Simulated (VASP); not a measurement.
# Re (Im-3m) in VASP: a series of runs

Re is run at these levels: LDA; tasks: single point, relaxation of cell and atoms.

All numbers are computed with VASP 6.6.1; they aren't measurements. Logs are shortened: lines on timing, memory, paths and dates and some standing lists are left out, and cuts for length are marked.

## (1) The cell of the first run

The structure is cubic, space group Im-3m (No. 229). Conventional cell: a = 3.070 Å, b = 3.070 Å, c = 3.070 Å, α = 90.00°, β = 90.00°, γ = 90.00°. Within 3.5 Å of Re (site symmetry m-3m) lie 14 Re at 2.66 to 3.07 Å.

This isn't the form of Re at room conditions, which is hcp.

## (2) Single point, LDA

The input, INCAR:

```
ALGO = Normal
EDIFF = 1E-6
ENCUT = 600
GGA = CA
GGA_COMPAT = False
ISIF = 2
ISMEAR = 0
LASPH = True
LCHARG = True
LELF = True
LREAL = False
LVHAR = True
LWAVE = False
NBANDS = 10
NELM = 120
PREC = Accurate
SIGMA = 0.1
```

The input, KPOINTS:

```
k-points
0
Gamma
  18 18 18
```

The input, POSCAR:

```
Re
1.0
   -1.5348703118      1.5348703118      1.5348703118
    1.5348703118     -1.5348703118      1.5348703118
    1.5348703118      1.5348703118     -1.5348703118
Re
1
Direct
    0.0000000000      0.0000000000      0.0000000000
```

Potentials or basis: VASP PAW LDA potentials, release 64 (Re).

On the command line:

```console
> cat potpaw_LDA.64/Re/POTCAR > POTCAR
> mpirun -np 1 vasp_std > vasp.out
```

OUTCAR:

```text
EDIFF = 1E-6
   ENCUT = 600
   GGA = CA
   ISIF = 2
   ISMEAR = 0
   LASPH = True
   LREAL = False
   NELM = 120
   PREC = Accurate

 ion  position               nearest neighbor table
   1  0.000  0.000  0.000-

  LATTYP: Found a body centered cubic cell.
 ALAT       =     3.0697406236

  Lattice vectors:

 A1 = (  -1.5348703118,   1.5348703118,   1.5348703118)
 A2 = (   1.5348703118,  -1.5348703118,   1.5348703118)
 A3 = (   1.5348703118,   1.5348703118,  -1.5348703118)

Analysis of symmetry for initial positions (statically):
=====================================================================
 Subroutine PRICEL returns:
 Original cell was already a primitive cell.

 Routine SETGRP: Setting up the symmetry group for a
 body centered cubic supercell.

 Subroutine GETGRP returns: Found 48 space group operations
 (whereof 48 operations were pure point group operations)
 out of a pool of 48 trial point group operations.

The static configuration has the point symmetry O_h .

Analysis of symmetry for dynamics (positions and initial velocities):
=====================================================================
 Subroutine PRICEL returns:
 Original cell was already a primitive cell.

 Routine SETGRP: Setting up the symmetry group for a
 body centered cubic supercell.

 Subroutine GETGRP returns: Found 48 space group operations
 (whereof 48 operations were pure point group operations)
 out of a pool of 48 trial point group operations.

The dynamic configuration has the point symmetry O_h .

 Subroutine INISYM returns: Found 48 space group operations
 (whereof 48 operations are pure point group operations),
 and found     1 'primitive' translations

----------------------------------------------------------------------------------------

                                     Primitive cell

  volume of cell :      14.4636

  direct lattice vectors                    reciprocal lattice vectors
    -1.534870312  1.534870312  1.534870312     0.000000000  0.325760422  0.325760422
     1.534870312 -1.534870312  1.534870312     0.325760422  0.000000000  0.325760422
     1.534870312  1.534870312 -1.534870312     0.325760422  0.325760422  0.000000000

  length of vectors
     2.658473363  2.658473363  2.658473363     0.460694806  0.460694806  0.460694806

  position of ions in fractional coordinates (direct lattice)
     0.000000000  0.000000000  0.000000000
[... 80 lines left out ...]
   IBRION =     -1    ionic relax: 0-MD 1-quasi-New 2-CG
   NFREE  =      0    steps in history (QN), initial steepest desc. (CG)
   ISIF   =      2    stress and relaxation
   ISYM   =      2    0-nonsym 1-usesym 2-fastsym
   POTIM  = 0.5000    time-step for ionic-motion
   TEBEG  =    0.0;   TEEND  =   0.0 temperature during run
   PSTRESS=    0.0 pullay stress
   NELECT =       7.0000    total number of electrons
   NUPDOWN=      -1.0000    fix difference up-down
   EMIN   =  10.00;   EMAX   =-10.00  energy-range for DOS
   EFERMI =   0.00;   METHOD = LEGACY
   ISMEAR =     0;   SIGMA  =   0.10  broadening in eV -4-tet -1-fermi 0-gaus
   EFERMI_NEDOS =   21; number of points for ismear=-14 and -15
   IALGO  =     38    algorithm
   IMIX   =      4    mixing-type and parameters
     AMIX     =   0.40;   BMIX     =  1.00
     AMIX_MAG =   1.60;   BMIX_MAG =  1.00
  volume/ion in A,a.u.               =      14.46        97.60
  Fermi-wavevector in a.u.,A,eV,Ry     =   1.285334  2.428928 22.477943  1.652082
  Thomas-Fermi vector in A             =   2.417474
   LORBIT       =      0    0 simple, 1 ext, 2 COOP (PROOUT), +10 PAW based schemes
   GGA     = CA    functional components
   LHFCALC =     F    Hartree Fock is set to
   AEXX    =    0.0000 exact exchange contribution
   IVDW    =     0    specifies the selected vdW correction
   LEPSILON=     F    determine dielectric tensor
   LRPA    =     F    only Hartree local field effects (RPA)
 non-spin polarized calculation
 Gauss-broadening in eV      SIGMA  =   0.10
  energy-cutoff  :      600.00
  volume of cell :       14.46
 maximum number of plane-waves:       496
 NGX is ok and might be reduce to    24

 number of electron       7.0000001 magnetization

 Free energy of the ion-electron system (eV)
  ---------------------------------------------------
  ext. energy  EPLUGINS =         0.00000000
  ---------------------------------------------------
  free energy    TOTEN  =       -13.42094087 eV

  energy without entropy =      -13.41406048  energy(sigma->0) =      -13.41750068

 E-fermi :   9.0419     XC(G=0): -13.9386

 val. band max:        9.0310542001   @ k =  -0.2222   0.2778   0.1111
 cond. band min:       9.0435820193   @ k =  -0.3333   0.5000   0.0556
 fundamental gap:      0.0125278192
 Fermi energy:         9.0419455489

 k-point     1 :       0.0000    0.0000    0.0000
  band No.  band energies     occupation
      1      -1.8373      2.00000
      2       6.2087      2.00000
      3       6.2087      2.00000
      4       6.2087      2.00000
      5       9.7481      0.00000
      6       9.7481      0.00000
      7      24.6437      0.00000
      8      24.6437      0.00000
      9      24.6437      0.00000
     10      37.1833      0.00000
[... 287 lines left out ...]
 k-point    24 :       0.3889    0.1111    0.0000
  band No.  band energies     occupation
      1       1.7969      2.00000
      2       4.0649      2.00000
      3       7.4858      2.00000
      4       9.5638      0.00000
      5      10.9037      0.00000
      6      14.1750      0.00000
      7      19.4312      0.00000
      8      22.0569      0.00000
      9      26.1845      0.00000
     10      33.0967      0.00000

 [... further k-points ...]

------------------------ aborting loop because EDIFF is reached ----------------------------------------

  FORCE on cell =-STRESS in cart. coord.  units (eV):
  Direction    XX          YY          ZZ          XY          YZ          ZX
  --------------------------------------------------------------------------------------
  -------------------------------------------------------------------------------------
  Total        0.1353295      0.1353295      0.1353295      0.0000000     -0.0000000      0.0000000
  in kB       14.9909155     14.9909155     14.9909155      0.0000000     -0.0000000      0.0000000
  external PRESSURE =      14.9909155 kB  Pullay stress =       0.0000000 kB

 VOLUME and BASIS-vectors are now :
 -----------------------------------------------------------------------------
  energy-cutoff  :      600.00
  volume of cell :       14.46
      direct lattice vectors                 reciprocal lattice vectors
    -1.534870312  1.534870312  1.534870312     0.000000000  0.325760422  0.325760422
     1.534870312 -1.534870312  1.534870312     0.325760422  0.000000000  0.325760422
     1.534870312  1.534870312 -1.534870312     0.325760422  0.325760422  0.000000000

 POSITION                                       TOTAL-FORCE (eV/Angst)
 -----------------------------------------------------------------------------------
      0.00000      0.00000      0.00000         0.000000      0.000000      0.000000
 -----------------------------------------------------------------------------------
    total drift:                                0.000000      0.000000      0.000000

  FREE ENERGIE OF THE ION-ELECTRON SYSTEM (eV)
  ---------------------------------------------------
  free  energy   TOTEN  =       -13.4209408716 eV

  energy  without entropy=      -13.4140604817  energy(sigma->0) =      -13.41750068
```

OSZICAR:

```text
N       E                     dE             d eps       ncg     rms          rms(c)
DAV:   1     0.182484181511E+02    0.18248E+02   -0.35772E+03  4702   0.710E+02
DAV:   2    -0.124016171046E+02   -0.30650E+02   -0.26722E+02  4910   0.155E+02
DAV:   3    -0.141409691685E+02   -0.17394E+01   -0.16282E+01  6076   0.603E+01
DAV:   4    -0.141516970659E+02   -0.10728E-01   -0.10719E-01  6218   0.270E+00
DAV:   5    -0.141517061022E+02   -0.90363E-05   -0.90360E-05  5328   0.569E-02    0.313E+01
DAV:   6    -0.136061225712E+02    0.54558E+00   -0.46940E-01  6234   0.103E+01    0.136E+01
DAV:   7    -0.134264375075E+02    0.17969E+00   -0.35544E-01  6236   0.847E+00    0.307E-01
DAV:   8    -0.134214217576E+02    0.50157E-02   -0.20604E-03  5748   0.288E-01    0.122E-01
DAV:   9    -0.134209369276E+02    0.48483E-03   -0.23677E-04  4866   0.106E-01    0.292E-02
DAV:  10    -0.134209409744E+02   -0.40468E-05   -0.10272E-05  5550   0.192E-02    0.374E-03
DAV:  11    -0.134209408716E+02    0.10278E-06   -0.75158E-08  2876   0.453E-03
   1 F= -.13420941E+02 E0= -.13417501E+02  d E =-.688039E-02
```

stdout:

```text
POSCAR found type information on POSCAR Re
 POSCAR found :  1 types and       1 ions
 scaLAPACK will be used
 LDA part: xc-table for (Slater(with rela. corr.)+CA(PZ))
 , standard interpolation
 POSCAR, INCAR and KPOINTS ok, starting setup
 FFT: planning ... GRIDC
 FFT: planning ... GRID_SOFT
 FFT: planning ... GRID
 WAVECAR not read
 entering main loop
```

Wall time 14 s (1 thread of Intel Xeon 8481C, shared host); peak memory 0.16 GiB.

What came out:

```yaml
Free_energy: -13.4209 eV
Pressure: 1.5 GPa
Band_gap_on_the_k_mesh: zero (an odd number of electrons rules out a gap without spin polarisation)
```

Caveat: spin-orbit coupling is left out, which moves the levels of the heavy elements.

## (3) Relaxation of cell and atoms, LDA

This run uses another cell than the first one, of 14.70 Å³/atom.

The input, INCAR:

```
PREC = Accurate
ENCUT = 600
EDIFF = 1E-7
ISMEAR = 0
SIGMA = 0.1
LREAL = F
LASPH = T
NELM = 120
ALGO = Normal
ISIF = 3
LWAVE = F
LCHARG = F
GGA = CA
IBRION = 2
NSW = 100
EDIFFG = -0.002
GGA_COMPAT = F
NELMIN = 4
```

The input, KPOINTS:

```
Automatic mesh
0
Gamma
  18 18 18
```

The input, POSCAR:

```
Re
1.0
   -1.5431889841      1.5431889841      1.5431889841
    1.5431889841     -1.5431889841      1.5431889841
    1.5431889841      1.5431889841     -1.5431889841
Re
1
Direct
    0.0000000000      0.0000000000      0.0000000000
```

Potentials or basis: VASP PAW LDA potentials, release 64 (Re).

On the command line:

```console
> cat potpaw_LDA.64/Re/POTCAR > POTCAR
> mpirun -np 1 vasp_std > vasp.out
```

OUTCAR:

```text
PREC = Accurate
   ENCUT = 600
   EDIFF = 1E-7
   ISMEAR = 0
   LREAL = F
   LASPH = T
   NELM = 120
   ISIF = 3
   GGA = CA
   IBRION = 2
   NSW = 100
   EDIFFG = -0.002
   NELMIN = 4

 ion  position               nearest neighbor table
   1  0.000  0.000  0.000-

  LATTYP: Found a body centered cubic cell.
 ALAT       =     3.0863779682

  Lattice vectors:

 A1 = (  -1.5431889841,   1.5431889841,   1.5431889841)
 A2 = (   1.5431889841,  -1.5431889841,   1.5431889841)
 A3 = (   1.5431889841,   1.5431889841,  -1.5431889841)

Analysis of symmetry for initial positions (statically):
=====================================================================
 Subroutine PRICEL returns:
 Original cell was already a primitive cell.

 Routine SETGRP: Setting up the symmetry group for a
 body centered cubic supercell.

 Subroutine GETGRP returns: Found 48 space group operations
 (whereof 48 operations were pure point group operations)
 out of a pool of 48 trial point group operations.

The static configuration has the point symmetry O_h .

Analysis of symmetry for dynamics (positions and initial velocities):
=====================================================================
[... 166 lines left out ...]
  Total       -0.4467655     -0.4467655     -0.4467655     -0.0000000      0.0000000      0.0000000
  in kB      -48.6937084    -48.6937084    -48.6937084     -0.0000000      0.0000000      0.0000000
  external PRESSURE =     -48.6937084 kB  Pullay stress =       0.0000000 kB
[... 197 lines left out ...]
--------------------------------------- Ionic step        7  -------------------------------------------

 number of electron       7.0000001 magnetization

 Free energy of the ion-electron system (eV)
  ---------------------------------------------------
  ext. energy  EPLUGINS =         0.00000000
  ---------------------------------------------------
  free energy    TOTEN  =       -13.42125213 eV

  energy without entropy =      -13.41431538  energy(sigma->0) =      -13.41778376

 E-fermi :   8.9902     XC(G=0): -13.9184

 val. band max:        8.9788990030   @ k =  -0.2222   0.2778   0.1111
 cond. band min:       8.9920942301   @ k =  -0.3333   0.5000   0.0556
 fundamental gap:      0.0131952272
 Fermi energy:         8.9902372313

 k-point     1 :       0.0000    0.0000    0.0000
  band No.  band energies     occupation
      1      -1.8596      2.00000
      2       6.1711      2.00000
      3       6.1711      2.00000
      4       6.1711      2.00000
      5       9.6935      0.00000
      6       9.6935      0.00000
      7      24.5864      0.00000
[... 221 lines left out ...]
 k-point    24 :       0.3889    0.1111    0.0000
  band No.  band energies     occupation
      1       1.7760      2.00000
      2       4.0384      2.00000
      3       7.4363      2.00000
      4       9.5084      0.00000
      5      10.8399      0.00000
      6      14.0949      0.00000
      7      19.3274      0.00000

 [... further k-points ...]

------------------------ aborting loop because EDIFF is reached ----------------------------------------

  FORCE on cell =-STRESS in cart. coord.  units (eV):
  Direction    XX          YY          ZZ          XY          YZ          ZX
  --------------------------------------------------------------------------------------
  -------------------------------------------------------------------------------------
  Total        0.0001069      0.0001069      0.0001069      0.0000000     -0.0000000      0.0000000
  in kB        0.0118019      0.0118019      0.0118019      0.0000000     -0.0000000      0.0000000
  external PRESSURE =       0.0118019 kB  Pullay stress =       0.0000000 kB
[... 16 lines left out ...]
  FREE ENERGIE OF THE ION-ELECTRON SYSTEM (eV)
  ---------------------------------------------------
  free  energy   TOTEN  =       -13.4212521327 eV

  energy  without entropy=      -13.4143153850  energy(sigma->0) =      -13.41778376

 reached required accuracy - stopping structural energy minimisation
```

Wall time 62 s (1 thread of Intel Xeon 8481C, shared host); peak memory 0.16 GiB.

What came out:

```yaml
Free_energy: -13.4213 eV
Relaxed_volume: 14.52 Å³/atom
Relaxed_cell: a = 2.662 Å, b = 2.662 Å, c = 2.662 Å, α = 109.47°, β = 109.47°, γ = 109.47°
Space_group_after_relaxing_to_0.1_Å: Im-3m (No. 229)
Energy_gained_by_relaxing: 2.8 meV/atom
Ionic_steps: 7
Pressure_after_relaxing: 0.0 GPa
Band_gap_on_the_k_mesh: zero (an odd number of electrons rules out a gap without spin polarisation)
```

Step by step:
```csv
step,energy change (eV),largest force (eV/Å),pressure (GPa),volume (Å³)
1,0.0000,0.0000,-4.87,14.70
2,0.0503,0.0000,23.89,13.77
3,-0.0028,0.0000,-0.11,14.52
4,-0.0028,0.0000,-0.03,14.52
5,-0.0028,0.0000,0.06,14.51
6,-0.0028,0.0000,-0.17,14.52
7,-0.0028,0.0000,0.00,14.52
```

Final structure:
```
CELL_PARAMETERS angstrom
-1.53678 1.53678 1.53678
1.53678 -1.53678 1.53678
1.53678 1.53678 -1.53678
ATOMIC_POSITIONS crystal
Re 0.00000 0.00000 0.00000
```

Caveat: spin-orbit coupling is left out, which moves the levels of the heavy elements.
